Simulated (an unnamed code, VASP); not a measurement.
# Ca in VASP and in the unnamed code

```xyz
2
Lattice="3.8537 0.0000 0.0000 -1.9268 3.3374 0.0000 0.0000 0.0000 6.3402" Properties=species:S:1:pos:R:3 pbc="T T T"
Ca    0.0000    2.2249    1.5850
Ca    1.9268    1.1125    4.7551
```

Alike in both runs: task relaxation of cell and atoms; functional PBEsol; k mesh 12 × 12 × 8; occupations gaussian, width 0.1 eV; no spin polarisation.

```csv
,VASP,unnamed code
version,VASP 6.6.1,unnamed code
potentials or method,"VASP PAW PBE potentials, release 64 (Ca_sv)","scalar-relativistic, plane waves, PAW"
plane-wave cutoff (eV),600,420
valence electrons in the cell,20,20
```

|  | VASP | unnamed code | unnamed code less VASP |
| --- | --- | --- | --- |
| gap on the k mesh at the Fermi level, each at its own relaxed structure (eV) | none | none | - |
| relaxed volume (Å³/atom) | 40.80 | 40.77 | -0.033 |
| relaxed length of the cell vector where the two differ most in proportion (Å) | 6.343 | 6.340 | -0.0026 |

VASP's potentials were made for PBE, not for PBEsol. A gap of «none» marks a metal or a gap that the smearing closes.

Cost of the runs:

- unnamed code: 2.1 s of wall time on 4 threads of an Intel Xeon Platinum 8488C (Sapphire Rapids), started by `dft run input.yaml --threads 4 --pin off --max-ram 10240MiB --backend cpu --events-out ev --progress --plain --runs-dir out`.

Each run was timed once on a host shared with other jobs, which can slow it. The unnamed code's time covers its whole relaxation, of 2 steps. The unnamed code was a development build. These times show the scale of the cost.
